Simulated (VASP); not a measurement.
# Ga2SbP (P-4m2) in VASP: further runs

Ga2SbP is run at these levels: HSE06, r2SCAN; tasks: single point.

Everything below comes from runs of VASP 6.6.1. Logs are shortened: lines on timing, memory, paths and dates and some standing lists are left out, and cuts for length are marked.

### Step 1. The cell of the first run

The structure is tetragonal, space group P-4m2 (No. 115). The conventional cell has a = 4.093 Å, b = 4.093 Å, c = 5.714 Å, α = 90.00°, β = 90.00°, γ = 90.00°. P (site symmetry -4m2) has 4 Ga at 2.41 Å within 3.2 Å. Ga (site symmetry 2mm) has 2 P at 2.41 Å and 2 Sb at 2.58 Å within 3.2 Å. Within 3.4 Å of Sb (site symmetry -4m2) lie 4 Ga at 2.58 Å.

### Step 2. Single point, HSE06 (uniaxial z strain -1.6%)

POSCAR

```
Ga2SbP
1.0
    4.0926218735      0.0000000000      0.0000000000
    0.0000000000      4.0926218735      0.0000000000
    0.0000000000      0.0000000000      5.7135384487
P Ga Sb
1 2 1
Direct
    0.0000000000      0.0000000000      0.0000000000
    0.0000000000      0.5000000000      0.7763839162
    0.5000000000      0.0000000000      0.2236160838
    0.5000000000      0.5000000000      0.5000000000
```

INCAR.step1

```
SYSTEM = Ga2SbP
  PREC = Accurate
  ENCUT = 520
  EDIFF = 1E-5
  ISMEAR = 0
  SIGMA = 0.01
  LREAL = .False.
  LASPH = .True.
  NELM = 100
  ALGO = Normal
  ISIF = 2
  LWAVE = .True.
  LCHARG = .False.
  NBANDS = 26
  GGA = PE
```

INCAR.step2

```
SYSTEM = Ga2SbP
  PREC = Accurate
  ENCUT = 520
  EDIFF = 1E-6
  ISMEAR = 0
  SIGMA = 0.01
  LREAL = .False.
  LASPH = .True.
  NELM = 100
  ALGO = Normal
  ISIF = 2
  LWAVE = .False.
  LCHARG = .False.
  GGA = PE
  LHFCALC = .True.
  HFSCREEN = 0.2079
  PRECFOCK = Normal
  NBANDS = 26
  ISTART = 1
```

KPOINTS

```
Automatic mesh
0
Gamma
  4 4 4
  0 0 0
```

Potentials or basis: VASP PAW PBE potentials, release 64 (P, Ga_d, Sb).

The run is started by

```bash
$ cat potpaw_PBE.64/P/POTCAR potpaw_PBE.64/Ga_d/POTCAR potpaw_PBE.64/Sb/POTCAR > POTCAR
$ cp INCAR.step1 INCAR
$ mpirun -np 1 vasp_std > vasp.out
$ cp INCAR.step2 INCAR
$ mpirun -np 1 vasp_std > vasp.out
```

OUTCAR:

```text
SYSTEM = Ga2SbP
   PREC = Accurate
   ENCUT = 520
   EDIFF = 1E-6
   ISMEAR = 0
   LREAL = .False.
   LASPH = .True.
   NELM = 100
   ISIF = 2
   GGA = PE
   LHFCALC = .True.
   HFSCREEN = 0.2079
   PRECFOCK = Normal
   ISTART = 1

 ion  position               nearest neighbor table
   1  0.000  0.000  0.000-   2 2.41   3 2.41   2 2.41   3 2.41
   2  0.000  0.500  0.776-   1 2.41   1 2.41   4 2.58   4 2.58
   3  0.500  0.000  0.224-   1 2.41   1 2.41   4 2.58   4 2.58
   4  0.500  0.500  0.500-   2 2.58   3 2.58   3 2.58   2 2.58

  LATTYP: Found a simple tetragonal cell.
 ALAT       =     4.0926218735
 C/A-ratio  =     1.3960582300

  Lattice vectors:

 A1 = (   4.0926218735,   0.0000000000,   0.0000000000)
 A2 = (   0.0000000000,   4.0926218735,   0.0000000000)
 A3 = (   0.0000000000,   0.0000000000,   5.7135384487)

Analysis of symmetry for initial positions (statically):
=====================================================================
 Subroutine PRICEL returns:
 Original cell was already a primitive cell.

 Routine SETGRP: Setting up the symmetry group for a
 simple tetragonal supercell.

 Subroutine GETGRP returns: Found  8 space group operations
 (whereof  8 operations were pure point group operations)
 out of a pool of 16 trial point group operations.

The static configuration has the point symmetry D_2d.

Analysis of symmetry for dynamics (positions and initial velocities):
=====================================================================
 Subroutine PRICEL returns:
 Original cell was already a primitive cell.

 Routine SETGRP: Setting up the symmetry group for a
 simple tetragonal supercell.

 Subroutine GETGRP returns: Found  8 space group operations
 (whereof  8 operations were pure point group operations)
 out of a pool of 16 trial point group operations.

The dynamic configuration has the point symmetry D_2d.

 Subroutine INISYM returns: Found  8 space group operations
 (whereof  8 operations are pure point group operations),
 and found     1 'primitive' translations

----------------------------------------------------------------------------------------

                                     Primitive cell

  volume of cell :      95.6992

  direct lattice vectors                    reciprocal lattice vectors
     4.092621873  0.000000000  0.000000000     0.244342143  0.000000000  0.000000000
     0.000000000  4.092621873  0.000000000     0.000000000  0.244342143  0.000000000
     0.000000000  0.000000000  5.713538449     0.000000000  0.000000000  0.175022888

  length of vectors
     4.092621873  4.092621873  5.713538449     0.244342143  0.244342143  0.175022888

  position of ions in fractional coordinates (direct lattice)
     0.000000000  0.000000000  0.000000000
     0.000000000  0.500000000  0.776383916
     0.500000000  0.000000000  0.223616084
     0.500000000  0.500000000  0.500000000

  ion indices of the primitive-cell ions
   primitive index   ion index
                 1           1
                 2           2
                 3           3
                 4           4

----------------------------------------------------------------------------------------

 KPOINTS: Automatic mesh

Automatic generation of k-mesh.
 Grid dimensions read from file:
 generate k-points for:    4    4    4

 Generating k-lattice:

  Cartesian coordinates                     Fractional coordinates (reciprocal lattice)
     0.061085536  0.000000000  0.000000000     0.250000000  0.000000000  0.000000000
     0.000000000  0.061085536  0.000000000     0.000000000  0.250000000  0.000000000
     0.000000000  0.000000000  0.043755722     0.000000000  0.000000000  0.250000000

  Length of vectors
     0.061085536  0.061085536  0.043755722

  Shift w.r.t. Gamma in fractional coordinates (k-lattice)
     0.000000000  0.000000000  0.000000000

 Subroutine IBZKPT returns following result:
 ===========================================

 Found     18 irreducible k-points:

 Following reciprocal coordinates:
            Coordinates               Weight
  0.000000  0.000000  0.000000      1.000000
  0.250000  0.000000  0.000000      4.000000
  0.500000  0.000000  0.000000      2.000000
  0.250000  0.250000  0.000000      4.000000
  0.500000  0.250000  0.000000      4.000000
  0.500000  0.500000  0.000000      1.000000
[... 10 lines left out ...]
  0.500000  0.250000  0.500000      4.000000
  0.500000  0.500000  0.500000      1.000000
   k-points           NKPTS =     18   k-points in BZ     NKDIM =     64   number of bands    NBANDS=     26
   number of dos      NEDOS =    301   number of ions     NIONS =      4
   total plane-waves  NPLWV =  37800
   dimension x,y,z NGX =    30 NGY =   30 NGZ =   42
   dimension x,y,z NGXF=    60 NGYF=   60 NGZF=   84
   ions per type =               1   2   1
   NGX,Y,Z   is equivalent  to a cutoff of  12.19, 12.19, 12.22 a.u.
   NGXF,Y,Z  is equivalent  to a cutoff of  24.37, 24.37, 24.44 a.u.
 SYSTEM =  Ga2SbP
   PREC   = accura    normal or accurate (medium, high low for compatibility)
   ISTART =      1    job   : 0-new  1-cont  2-samecut
   ICHARG =      0    charge: 1-file 2-atom 10-const
   ISPIN  =      1    spin polarized calculation?
   LNONCOLLINEAR =      F non collinear calculations
   LSORBIT =      F    spin-orbit coupling
   LASPH  =      T    aspherical Exc in radial PAW
   ENCUT  =  520.0 eV  38.22 Ry    6.18 a.u.   7.61  7.61 10.62*2*pi/ulx,y,z
   NELM   =    100;   NELMIN=  2; NELMDL=  0     # of ELM steps
   EDIFF  = 0.1E-05   stopping-criterion for ELM
   LREAL  =      F    real-space projection
   EDIFFG = 0.1E-04   stopping-criterion for IOM
   NSW    =      0    number of steps for IOM
   IBRION =     -1    ionic relax: 0-MD 1-quasi-New 2-CG
   NFREE  =      0    steps in history (QN), initial steepest desc. (CG)
   ISIF   =      2    stress and relaxation
   ISYM   =      3    0-nonsym 1-usesym 2-fastsym
   POTIM  = 0.5000    time-step for ionic-motion
   TEBEG  =    0.0;   TEEND  =   0.0 temperature during run
   PSTRESS=    0.0 pullay stress
   NELECT =      36.0000    total number of electrons
   NUPDOWN=      -1.0000    fix difference up-down
   EMIN   =  10.00;   EMAX   =-10.00  energy-range for DOS
   EFERMI =   0.00;   METHOD = LEGACY
   ISMEAR =     0;   SIGMA  =   0.01  broadening in eV -4-tet -1-fermi 0-gaus
   EFERMI_NEDOS =   21; number of points for ismear=-14 and -15
   IALGO  =     38    algorithm
   IMIX   =      1    mixing-type and parameters
     AMIX     =   0.40;   BMIX     =  1.00
     AMIX_MAG =   1.60;   BMIX_MAG =  1.00
  volume/ion in A,a.u.               =      23.92       161.45
  Fermi-wavevector in a.u.,A,eV,Ry     =   1.181788  2.233255 19.002204  1.396623
  Thomas-Fermi vector in A             =   2.318055
   LORBIT       =      0    0 simple, 1 ext, 2 COOP (PROOUT), +10 PAW based schemes
   GGA     = PE    functional components
   LHFCALC =     T    Hartree Fock is set to
   PRECFOCK=normal    Normal, Fast or Accurate (Low or Medium for compatibility)
   ENCUT4O =  -1.0   cutoff for four orbital integrals eV
   NKREDX  =     1    reduce k-point grid by
   NKREDY  =     1    reduce k-point grid by
   NKREDZ  =     1    reduce k-point grid by
   AEXX    =    0.2500 exact exchange contribution
   HFSCREEN=    0.2079 screening length (either q_TF or 0.3 A-1)
   HFSCREENC=   0.2079 screening length for correlation (either q_TF or 0.3 A-1)
   ENCUTFOCK=  -1.0 apply spherical cutoff to Coloumb kernel
   IVDW    =     0    specifies the selected vdW correction
   LEPSILON=     F    determine dielectric tensor
   LRPA    =     F    only Hartree local field effects (RPA)
 non-spin polarized calculation
 Gauss-broadening in eV      SIGMA  =   0.01
  energy-cutoff  :      520.00
  volume of cell :       95.70
 maximum number of plane-waves:      2600
  NGX = 24; NGY = 24; NGZ = 32

 number of electron      36.0000031 magnetization

 Free energy of the ion-electron system (eV)
  ---------------------------------------------------
  ext. energy  EPLUGINS =         0.00000000
  ---------------------------------------------------
  free energy    TOTEN  =       -19.33275347 eV

  energy without entropy =      -19.33275347  energy(sigma->0) =      -19.33275347

 E-fermi :   4.8297     XC(G=0):  -7.9061

 val. band max:        4.7293395687   @ k =   0.0000   0.0000   0.0000
 cond. band min:       5.6597000059   @ k =   0.0000   0.0000   0.0000
 fundamental gap:      0.9303604372
 Fermi energy:         4.8297021786

 k-point     1 :       0.0000    0.0000    0.0000
  band No.  band energies     occupation
      1     -12.9450      2.00000
      2     -12.8961      2.00000
      3     -12.8961      2.00000
      4     -12.8812      2.00000
      5     -12.8522      2.00000
      6     -12.8522      2.00000
[... 18 lines left out ...]
     25      12.4055      0.00000
     26      14.4090      0.00000

 k-point     2 :       0.2500    0.0000    0.0000
  band No.  band energies     occupation
      1     -12.9374      2.00000
      2     -12.9072      2.00000
      3     -12.8906      2.00000
      4     -12.8763      2.00000
      5     -12.8583      2.00000
      6     -12.8574      2.00000
[... 18 lines left out ...]
     25      12.5181      0.00000
     26      13.1208      0.00000

 k-point     3 :       0.5000    0.0000    0.0000
  band No.  band energies     occupation
      1     -12.9319      2.00000
      2     -12.9182      2.00000
      3     -12.8817      2.00000
      4     -12.8754      2.00000
      5     -12.8677      2.00000
      6     -12.8574      2.00000
[... 398 lines left out ...]
 k-point    17 :       0.5000    0.2500    0.5000
  band No.  band energies     occupation
      1     -12.9394      2.00000
      2     -12.9244      2.00000
      3     -12.8895      2.00000
      4     -12.8630      2.00000
      5     -12.8619      2.00000
      6     -12.8515      2.00000
[... 18 lines left out ...]
     25      12.6826      0.00000
     26      12.9414      0.00000

 k-point    18 :       0.5000    0.5000    0.5000
  band No.  band energies     occupation
      1     -12.9482      2.00000
      2     -12.9301      2.00000
      3     -12.8900      2.00000
      4     -12.8519      2.00000
      5     -12.8519      2.00000
      6     -12.8471      2.00000
[... 18 lines left out ...]
     25      11.0299      0.00000
     26      11.0662      0.00000

------------------------ aborting loop because EDIFF is reached ----------------------------------------

  FORCE on cell =-STRESS in cart. coord.  units (eV):
  Direction    XX          YY          ZZ          XY          YZ          ZX
  --------------------------------------------------------------------------------------
  -------------------------------------------------------------------------------------
  Total        0.6251527      0.6251527      0.7651910      0.0000000      0.0000000      0.0000000
  in kB       10.4661823     10.4661823     12.8106765      0.0000000      0.0000000      0.0000000
  external PRESSURE =      11.2476804 kB  Pullay stress =       0.0000000 kB

 VOLUME and BASIS-vectors are now :
 -----------------------------------------------------------------------------
  energy-cutoff  :      520.00
  volume of cell :       95.70
      direct lattice vectors                 reciprocal lattice vectors
     4.092621873  0.000000000  0.000000000     0.244342143  0.000000000  0.000000000
     0.000000000  4.092621873  0.000000000     0.000000000  0.244342143  0.000000000
     0.000000000  0.000000000  5.713538449     0.000000000  0.000000000  0.175022888

 POSITION                                       TOTAL-FORCE (eV/Angst)
 -----------------------------------------------------------------------------------
      0.00000      0.00000      0.00000         0.000000      0.000000     -0.000000
      0.00000      2.04631      4.43590        -0.000000      0.000000     -0.060930
      2.04631      0.00000      1.27764        -0.000000      0.000000      0.060930
      2.04631      2.04631      2.85677         0.000000      0.000000     -0.000000
 -----------------------------------------------------------------------------------
    total drift:                                0.000001     -0.000002      0.000008

  FREE ENERGIE OF THE ION-ELECTRON SYSTEM (eV)
  ---------------------------------------------------
  free  energy   TOTEN  =       -19.3327534683 eV

  energy  without entropy=      -19.3327534683  energy(sigma->0) =      -19.33275347
```

Wall time 48 min (1 thread of AMD EPYC 9R45 (Zen 5), shared host); peak memory 0.33 GiB.

Results:

| Item | Value |
| --- | --- |
| Free energy | -19.3328 eV |
| Pressure | 1.1 GPa |
| Largest force | 0.061 eV/Å |
| Band gap on the k mesh | 0.93 eV |

Forces on the atoms (eV/Å):
```
P    0.000  0.000  0.000
Ga   0.000  0.000 -0.061
Ga   0.000  0.000  0.061
Sb   0.000  0.000  0.000
```

Caveat: the cell differs from its parent crystal (uniaxial z strain -1.6%); the PAW data sets were made with another functional, which shifts forces and pressure a little; spin-orbit coupling is left out, which moves the levels of the heavy elements. A k mesh can miss the band edges.

### Step 3. Single point, r2SCAN (uniaxial z strain -1.6%)

POSCAR is that of step 2.

INCAR.step1

```
SYSTEM = Ga2SbP
  PREC = Accurate
  ENCUT = 520
  ISMEAR = 0
  SIGMA = 0.01
  LREAL = .False.
  LASPH = .True.
  NELM = 100
  NBANDS = 26
  GGA = PE
  ALGO = Normal
  EDIFF = 1E-4
  LWAVE = .True.
  LCHARG = .False.
```

INCAR.step2: that of step 2 with these lines changed.

```diff
@@ -13,6 +13,4 @@
   LCHARG = .False.
-  GGA = PE
-  LHFCALC = .True.
-  HFSCREEN = 0.2079
-  PRECFOCK = Normal
+  METAGGA = R2SCAN
+  LMIXTAU = .True.
   NBANDS = 26
```

KPOINTS

```
Automatic mesh
0
Gamma
  6 6 4
  0 0 0
```

Potentials or basis: VASP PAW PBE potentials, release 64 (P, Ga_d, Sb).

The run is started by

```bash
$ cat potpaw_PBE.64/P/POTCAR potpaw_PBE.64/Ga_d/POTCAR potpaw_PBE.64/Sb/POTCAR > POTCAR
$ cp INCAR.step1 INCAR
$ mpirun -np 1 vasp_std > vasp.out
$ cp INCAR.step2 INCAR
$ mpirun -np 1 vasp_std > vasp.out
```

Wall time 2 min (1 thread of AMD EPYC 9R45 (Zen 5), shared host); peak memory 0.21 GiB.

The run converged. Its results:

| Property | Result |
| --- | --- |
| Free energy | -58.7259 eV |
| Pressure | 1.2 GPa |
| Largest force | 0.038 eV/Å |
| Band gap on the k mesh | 0.53 eV |

Forces on the atoms (eV/Å):
```
P    0.000  0.000  0.000
Ga   0.000  0.000  0.038
Ga   0.000  0.000 -0.038
Sb   0.000  0.000  0.000
```

Stress tensor (GPa, compression positive):
```
0.84 0.00 0.00
0.00 0.84 0.00
0.00 0.00 1.78
```

Levels at points of the mesh, in eV from the valence-band top:
```tsv
k point	band 15	band 16	band 17	band 18	band 19	band 20	band 21	band 22
(0.00, 0.00, 0.00)	-3.24	-0.17	0.00	0.00	0.53	1.11	2.13	3.42
(0.50, 0.00, 0.00)	-3.65	-3.51	-2.32	-0.77	1.88	3.35	4.97	5.07
(0.50, 0.50, 0.00)	-3.23	-2.92	-2.92	-2.60	1.16	1.43	1.43	1.84
(0.00, 0.00, 0.50)	-2.74	-2.74	-1.27	-1.27	1.15	1.80	3.18	4.00
(0.50, 0.00, 0.50)	-2.27	-1.40	-1.28	-0.60	0.60	1.63	4.05	4.08
(0.50, 0.50, 0.50)	-3.81	-3.81	-3.69	-3.60	4.45	4.45	4.54	4.96
```

Caveat: the cell differs from its parent crystal (uniaxial z strain -1.6%); semilocal functionals underestimate gaps, and a narrow one can read as zero; the PAW data sets were made with another functional, which shifts forces and pressure a little; spin-orbit coupling is left out, which moves the levels of the heavy elements. A k mesh can miss the band edges.
